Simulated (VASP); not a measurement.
# In3SbAs2 (P3m1) in VASP: a series of runs

The runs below take In3SbAs2 through single point, with PBE.

All numbers are computed with VASP 6.6.1; they aren't measurements. Logs are shortened: lines on timing, memory, paths and dates and some standing lists are left out, and cuts for length are marked.

### Step 1. The cell of the first run

The structure is trigonal, space group P3m1 (No. 156). Conventional cell: a = 4.481 Å, b = 4.481 Å, c = 10.991 Å, α = 90.00°, β = 90.00°, γ = 120.00°. In (site symmetry 3m) has 4 As at 2.69 to 2.72 Å within 3.5 Å. Within 3.6 Å of In (site symmetry 3m) lie 3 As at 2.72 Å and 1 Sb at 2.87 Å. Within 3.5 Å of In (site symmetry 3m) lie 1 As at 2.67 Å and 3 Sb at 2.80 Å. Sb (site symmetry 3m) has 4 In at 2.80 to 2.87 Å within 3.7 Å. As (site symmetry 3m) has 4 In at 2.69 to 2.72 Å within 3.5 Å. Within 3.5 Å of As (site symmetry 3m) lie 4 In at 2.67 to 2.72 Å.

### Step 2. Single point, PBE

INCAR reads:

```
PREC = Accurate ; ENCUT = 520
EDIFF = 1E-6 ; ISMEAR = 0
SIGMA = 0.1 ; LREAL = F
LASPH = T ; NELM = 80
ALGO = Normal ; ISIF = 2
LWAVE = F ; LCHARG = F
GGA = PE ; NBANDS = 36
```

KPOINTS reads:

```
Automatic mesh
0
Gamma
  6 6 2
```

POSCAR reads:

```
In3SbAs2
1.0
    4.4810053000      0.0000000000      0.0000000000
   -2.2405026000      3.8806644000      0.0000000000
    0.0000000000      0.0000000000     10.9911255000
In Sb As
3 1 2
Direct
    0.0000000000      0.0000000000      0.0002480000
    0.3333333000      0.6666667000      0.6789540000
    0.6666667000      0.3333333000      0.3199500000
    0.3333333000      0.6666667000      0.4182060000
    0.0000000000      0.0000000000      0.7558660000
    0.6666667000      0.3333333000      0.0767750000
```

Potentials or basis: VASP PAW PBE potentials, release 64 (In_d, Sb, As).

Run with:

```sh
cat potpaw_PBE.64/In_d/POTCAR potpaw_PBE.64/Sb/POTCAR potpaw_PBE.64/As/POTCAR > POTCAR
mpirun -np 1 vasp_std > vasp.out
```

OUTCAR:

```text
PREC = Accurate
   ENCUT = 520
   EDIFF = 1E-6
   ISMEAR = 0
   LREAL = F
   LASPH = T
   NELM = 80
   ISIF = 2
   GGA = PE

 ion  position               nearest neighbor table
   1  0.000  0.000  0.000-   5 2.69   6 2.72   6 2.72   6 2.72
   2  0.333  0.667  0.679-   5 2.72   5 2.72   5 2.72   4 2.87
   3  0.667  0.333  0.320-   6 2.67   4 2.80   4 2.80   4 2.80
   4  0.333  0.667  0.418-   3 2.80   3 2.80   3 2.80   2 2.87
   5  0.000  0.000  0.756-   1 2.69   2 2.72   2 2.72   2 2.72
   6  0.667  0.333  0.077-   3 2.67   1 2.72   1 2.72   1 2.72

  LATTYP: Found a hexagonal cell.
 ALAT       =     4.4810053000
 C/A-ratio  =     2.4528258201

  Lattice vectors:

 A1 = (   4.4810053000,   0.0000000000,   0.0000000000)
 A2 = (  -2.2405026000,   3.8806644000,   0.0000000000)
 A3 = (   0.0000000000,   0.0000000000,  10.9911255000)

Analysis of symmetry for initial positions (statically):
=====================================================================
 Subroutine PRICEL returns:
 Original cell was already a primitive cell.

 Routine SETGRP: Setting up the symmetry group for a
 hexagonal supercell.

 Subroutine GETGRP returns: Found  6 space group operations
 (whereof  6 operations were pure point group operations)
 out of a pool of 24 trial point group operations.

The static configuration has the point symmetry C_3v.

Analysis of symmetry for dynamics (positions and initial velocities):
=====================================================================
 Subroutine PRICEL returns:
 Original cell was already a primitive cell.

 Routine SETGRP: Setting up the symmetry group for a
 hexagonal supercell.

 Subroutine GETGRP returns: Found  6 space group operations
 (whereof  6 operations were pure point group operations)
 out of a pool of 24 trial point group operations.

The dynamic configuration has the point symmetry C_3v.

 Subroutine INISYM returns: Found  6 space group operations
 (whereof  6 operations are pure point group operations),
 and found     1 'primitive' translations

----------------------------------------------------------------------------------------

                                     Primitive cell

  volume of cell :     191.1277

  direct lattice vectors                    reciprocal lattice vectors
     4.481005300  0.000000000  0.000000000     0.223164208  0.128843914  0.000000000
    -2.240502600  3.880664400  0.000000000     0.000000000  0.257687833  0.000000000
     0.000000000  0.000000000 10.991125500     0.000000000  0.000000000  0.090982493

  length of vectors
     4.481005300  4.481005254 10.991125500     0.257687830  0.257687833  0.090982493

  position of ions in fractional coordinates (direct lattice)
     0.000000000  0.000000000  0.000248000
     0.333333300  0.666666700  0.678954000
     0.666666700  0.333333300  0.319950000
     0.333333300  0.666666700  0.418206000
     0.000000000  0.000000000  0.755866000
     0.666666700  0.333333300  0.076775000

  ion indices of the primitive-cell ions
   primitive index   ion index
                 1           1
                 2           2
                 3           3
                 4           4
                 5           5
                 6           6

----------------------------------------------------------------------------------------

 KPOINTS: Automatic mesh

Automatic generation of k-mesh.
 Grid dimensions read from file:
 generate k-points for:    6    6    2

 Generating k-lattice:

  Cartesian coordinates                     Fractional coordinates (reciprocal lattice)
     0.037194035  0.021473986  0.000000000     0.166666667  0.000000000  0.000000000
     0.000000000  0.042947972  0.000000000     0.000000000  0.166666667  0.000000000
     0.000000000  0.000000000  0.045491247     0.000000000  0.000000000  0.500000000

  Length of vectors
     0.042947972  0.042947972  0.045491247

  Shift w.r.t. Gamma in fractional coordinates (k-lattice)
     0.000000000  0.000000000  0.000000000

 Subroutine IBZKPT returns following result:
 ===========================================

 Found     14 irreducible k-points:

 Following reciprocal coordinates:
            Coordinates               Weight
  0.000000  0.000000  0.000000      1.000000
  0.166667  0.000000  0.000000      6.000000
  0.333333  0.000000  0.000000      6.000000
  0.500000  0.000000  0.000000      3.000000
  0.166667  0.166667  0.000000      6.000000
  0.333333  0.166667  0.000000     12.000000
  0.333333  0.333333  0.000000      2.000000
  0.000000  0.000000  0.500000      1.000000
  0.166667  0.000000  0.500000      6.000000
  0.333333  0.000000  0.500000      6.000000
  0.500000  0.000000  0.500000      3.000000
  0.166667  0.166667  0.500000      6.000000
  0.333333  0.166667  0.500000     12.000000
  0.333333  0.333333  0.500000      2.000000
   k-points           NKPTS =     14   k-points in BZ     NKDIM =     14   number of bands    NBANDS=     36
   number of dos      NEDOS =    301   number of ions     NIONS =      6
   total plane-waves  NPLWV = 108864
   dimension x,y,z NGX =    36 NGY =   36 NGZ =   84
   dimension x,y,z NGXF=    72 NGYF=   72 NGZF=  168
   ions per type =               3   1   2
   NGX,Y,Z   is equivalent  to a cutoff of  13.36, 13.36, 12.71 a.u.
   NGXF,Y,Z  is equivalent  to a cutoff of  26.71, 26.71, 25.41 a.u.
 SYSTEM =  unknown system
   PREC   = accura    normal or accurate (medium, high low for compatibility)
   ISTART =      0    job   : 0-new  1-cont  2-samecut
   ICHARG =      2    charge: 1-file 2-atom 10-const
   ISPIN  =      1    spin polarized calculation?
   LNONCOLLINEAR =      F non collinear calculations
   LSORBIT =      F    spin-orbit coupling
   LASPH  =      T    aspherical Exc in radial PAW
   ENCUT  =  520.0 eV  38.22 Ry    6.18 a.u.   8.33  8.33 20.44*2*pi/ulx,y,z
   NELM   =     80;   NELMIN=  2; NELMDL= -5     # of ELM steps
   EDIFF  = 0.1E-05   stopping-criterion for ELM
   LREAL  =      F    real-space projection
   EDIFFG = 0.1E-04   stopping-criterion for IOM
   NSW    =      0    number of steps for IOM
   IBRION =     -1    ionic relax: 0-MD 1-quasi-New 2-CG
   NFREE  =      0    steps in history (QN), initial steepest desc. (CG)
   ISIF   =      2    stress and relaxation
   ISYM   =      2    0-nonsym 1-usesym 2-fastsym
   POTIM  = 0.5000    time-step for ionic-motion
   TEBEG  =    0.0;   TEEND  =   0.0 temperature during run
   PSTRESS=    0.0 pullay stress
   NELECT =      54.0000    total number of electrons
   NUPDOWN=      -1.0000    fix difference up-down
   EMIN   =  10.00;   EMAX   =-10.00  energy-range for DOS
   EFERMI =   0.00;   METHOD = LEGACY
   ISMEAR =     0;   SIGMA  =   0.10  broadening in eV -4-tet -1-fermi 0-gaus
   EFERMI_NEDOS =   21; number of points for ismear=-14 and -15
   IALGO  =     38    algorithm
   IMIX   =      4    mixing-type and parameters
     AMIX     =   0.40;   BMIX     =  1.00
     AMIX_MAG =   1.60;   BMIX_MAG =  1.00
  volume/ion in A,a.u.               =      31.85       214.97
  Fermi-wavevector in a.u.,A,eV,Ry     =   1.074232  2.030005 15.700782  1.153975
  Thomas-Fermi vector in A             =   2.210055
   LORBIT       =      0    0 simple, 1 ext, 2 COOP (PROOUT), +10 PAW based schemes
   GGA     = PE    functional components
   LHFCALC =     F    Hartree Fock is set to
   AEXX    =    0.0000 exact exchange contribution
   IVDW    =     0    specifies the selected vdW correction
   LEPSILON=     F    determine dielectric tensor
   LRPA    =     F    only Hartree local field effects (RPA)
 non-spin polarized calculation
 Gauss-broadening in eV      SIGMA  =   0.10
  energy-cutoff  :      520.00
  volume of cell :      191.13
 maximum number of plane-waves:      5188
 NGX is ok and might be reduce to    36

 number of electron      54.0000000 magnetization

 Free energy of the ion-electron system (eV)
  ---------------------------------------------------
  ext. energy  EPLUGINS =         0.00000000
  ---------------------------------------------------
  free energy    TOTEN  =       -22.24271858 eV

  energy without entropy =      -22.24060524  energy(sigma->0) =      -22.24166191

 E-fermi :   4.3069     XC(G=0):  -8.6501

 val. band max:        4.2964980047   @ k =   0.0000   0.0000   0.0000
 cond. band min:       4.4725228452   @ k =   0.0000   0.0000   0.5000
 fundamental gap:      0.1760248405
 Fermi energy:         4.3069459351

 k-point     1 :       0.0000    0.0000    0.0000
  band No.  band energies     occupation
      1     -10.4183      2.00000
      2     -10.3726      2.00000
      3     -10.3512      2.00000
      4     -10.3512      2.00000
      5     -10.3222      2.00000
      6     -10.3222      2.00000
[... 28 lines left out ...]
     35       8.3462      0.00000
     36       8.4353      0.00000

 k-point     2 :       0.1667    0.0000    0.0000
  band No.  band energies     occupation
      1     -10.4273      2.00000
      2     -10.3779      2.00000
      3     -10.3562      2.00000
      4     -10.3448      2.00000
      5     -10.3229      2.00000
      6     -10.3144      2.00000
[... 28 lines left out ...]
     35       8.4736      0.00000
     36       8.6797      0.00000

 k-point     3 :       0.3333    0.0000    0.0000
  band No.  band energies     occupation
      1     -10.4494      2.00000
      2     -10.3996      2.00000
      3     -10.3595      2.00000
      4     -10.3340      2.00000
      5     -10.3142      2.00000
      6     -10.3004      2.00000
[... 28 lines left out ...]
     35       9.1153      0.00000
     36       9.2841      0.00000

 k-point     4 :       0.5000    0.0000    0.0000
  band No.  band energies     occupation
      1     -10.4612      2.00000
      2     -10.4128      2.00000
      3     -10.3586      2.00000
      4     -10.3300      2.00000
      5     -10.3092      2.00000
      6     -10.2946      2.00000
[... 28 lines left out ...]
     35       9.3270      0.00000
     36       9.8212      0.00000

 k-point     5 :       0.1667    0.1667    0.0000
  band No.  band energies     occupation
      1     -10.4415      2.00000
      2     -10.3929      2.00000
      3     -10.3600      2.00000
      4     -10.3364      2.00000
      5     -10.3179      2.00000
      6     -10.3041      2.00000
[... 265 lines left out ...]
 k-point    12 :       0.1667    0.1667    0.5000
  band No.  band energies     occupation
      1     -10.4413      2.00000
      2     -10.3929      2.00000
      3     -10.3607      2.00000
      4     -10.3362      2.00000
      5     -10.3178      2.00000
      6     -10.3044      2.00000
[... 28 lines left out ...]
     35       9.1526      0.00000
     36       9.2269      0.00000

 k-point    13 :       0.3333    0.1667    0.5000
  band No.  band energies     occupation
      1     -10.4551      2.00000
      2     -10.4110      2.00000
      3     -10.3599      2.00000
      4     -10.3313      2.00000
      5     -10.3098      2.00000
      6     -10.2982      2.00000
[... 28 lines left out ...]
     35       9.1422      0.00000
     36       9.3430      0.00000

 k-point    14 :       0.3333    0.3333    0.5000
  band No.  band energies     occupation
      1     -10.4554      2.00000
      2     -10.4149      2.00000
      3     -10.3594      2.00000
      4     -10.3307      2.00000
      5     -10.3074      2.00000
      6     -10.3004      2.00000
[... 28 lines left out ...]
     35       8.9037      0.00000
     36       9.7960      0.00000

------------------------ aborting loop because EDIFF is reached ----------------------------------------

  FORCE on cell =-STRESS in cart. coord.  units (eV):
  Direction    XX          YY          ZZ          XY          YZ          ZX
  --------------------------------------------------------------------------------------
  -------------------------------------------------------------------------------------
  Total        0.0811522      0.0811522      0.0035029      0.0000000      0.0000000      0.0000000
  in kB        0.6802788      0.6802788      0.0293636      0.0000000      0.0000000      0.0000000
  external PRESSURE =       0.4633071 kB  Pullay stress =       0.0000000 kB

 VOLUME and BASIS-vectors are now :
 -----------------------------------------------------------------------------
  energy-cutoff  :      520.00
  volume of cell :      191.13
      direct lattice vectors                 reciprocal lattice vectors
     4.481005300  0.000000000  0.000000000     0.223164208  0.128843914  0.000000000
    -2.240502600  3.880664400  0.000000000     0.000000000  0.257687833  0.000000000
     0.000000000  0.000000000 10.991125500     0.000000000  0.000000000  0.090982493

 POSITION                                       TOTAL-FORCE (eV/Angst)
 -----------------------------------------------------------------------------------
      0.00000      0.00000      0.00273         0.000000     -0.000000      0.002808
     -0.00000      2.58711      7.46247        -0.000000     -0.000000      0.014319
      2.24050      1.29355      3.51661        -0.000000      0.000000     -0.024015
     -0.00000      2.58711      4.59655         0.000000     -0.000000      0.008077
      0.00000      0.00000      8.30782        -0.000000     -0.000000     -0.002617
      2.24050      1.29355      0.84384         0.000000     -0.000000      0.001429
 -----------------------------------------------------------------------------------
    total drift:                               -0.000013      0.000009      0.000426

  FREE ENERGIE OF THE ION-ELECTRON SYSTEM (eV)
  ---------------------------------------------------
  free  energy   TOTEN  =       -22.2427185847 eV

  energy  without entropy=      -22.2406052386  energy(sigma->0) =      -22.24166191
```

Run time: 59 s. Hardware: 1 thread of Intel Xeon 6975P-C (Granite Rapids), shared host; peak memory 0.36 GiB.

Results:

| Quantity | Value |
| --- | --- |
| Free energy | -22.2427 eV |
| Pressure | 0.0 GPa |
| Largest force | 0.024 eV/Å |
| Band gap on the k mesh | zero (filled and empty bands touch) |

Forces in eV/Å, atoms in the order of the input:
```
In   0.000  0.000  0.003
In   0.000  0.000  0.014
In   0.000  0.000 -0.024
Sb   0.000  0.000  0.008
As   0.000  0.000 -0.003
As   0.000  0.000  0.001
```

Caveat: semilocal functionals underestimate gaps, and a narrow one can read as zero; spin-orbit coupling is left out, which moves the levels of the heavy elements.

### Step 3. Single point, PBE (28.03 Å³/atom)

This run uses another cell than the first one, of 28.03 Å³/atom.

INCAR reads:

```
ALGO = Normal ; EDIFF = 1E-6
ENCUT = 520 ; GGA = PE
ISIF = 2 ; ISMEAR = 0
LASPH = T ; LCHARG = F
LREAL = F ; LWAVE = F
NBANDS = 36 ; NELM = 80
PREC = Accurate ; SIGMA = 0.1
```

KPOINTS reads:

```
k-points
0
Gamma
  12 12 4
```

POSCAR reads:

```
In3SbAs2
1.0
    4.2912879794     -0.0000000277      0.0000000000
   -2.1456439657      3.7163644190      0.0000000000
    0.0000000000      0.0000000000     10.5463075297
In Sb As
3 1 2
Direct
    0.0000000000      0.0000000000      0.0003968877
    0.3333333333      0.6666666667      0.6799586575
    0.6666666667      0.3333333333      0.3186375830
    0.3333333333      0.6666666667      0.4202566053
    0.0000000000      0.0000000000      0.7555362334
    0.6666666667      0.3333333333      0.0752130331
```

Potentials or basis: VASP PAW PBE potentials, release 64 (In_d, Sb, As).

Run with:

```sh
cat potpaw_PBE.64/In_d/POTCAR potpaw_PBE.64/Sb/POTCAR potpaw_PBE.64/As/POTCAR > POTCAR
mpirun -np 1 vasp_std > vasp.out
```

Wall time 3.5 min (1 thread of Intel Xeon 6975P-C (Granite Rapids), shared host); peak memory 0.53 GiB.

It converged, with:

- Free energy: -21.7781 eV
- Pressure: 7.6 GPa
- Largest force: 0.015 eV/Å
- Band gap on the k mesh: zero (filled and empty bands touch)

Forces on the atoms (eV/Å):
```
In   0.000  0.000  0.002
In   0.000  0.000 -0.006
In   0.000  0.000  0.015
Sb   0.000  0.000 -0.006
As   0.000  0.000 -0.003
As   0.000  0.000 -0.002
```

Levels at points of the mesh, in eV from the Fermi level:
```csv
k point,band 23,band 24,band 25,band 26,band 27,band 28,band 29,band 30,band 31,band 32
"(0.00, 0.00, 0.00)",-1.20,-1.20,-0.62,-0.44,-0.04,-0.04,0.23,1.57,3.19,3.19
"(0.50, 0.00, 0.00)",-2.96,-2.83,-2.70,-2.17,-1.52,0.89,1.34,1.55,2.02,3.47
"(0.00, 0.00, 0.50)",-1.66,-1.07,-1.07,-0.16,-0.16,0.21,0.47,1.89,3.41,3.63
"(0.50, 0.00, 0.50)",-3.34,-2.89,-2.45,-1.49,-1.30,0.47,1.17,1.70,2.49,2.81
```

Caveat: the cell stands under pressure; semilocal functionals underestimate gaps, and a narrow one can read as zero; spin-orbit coupling is left out, which moves the levels of the heavy elements.

The gap in the log of VASP goes by the Fermi energy; the results here count the filled bands.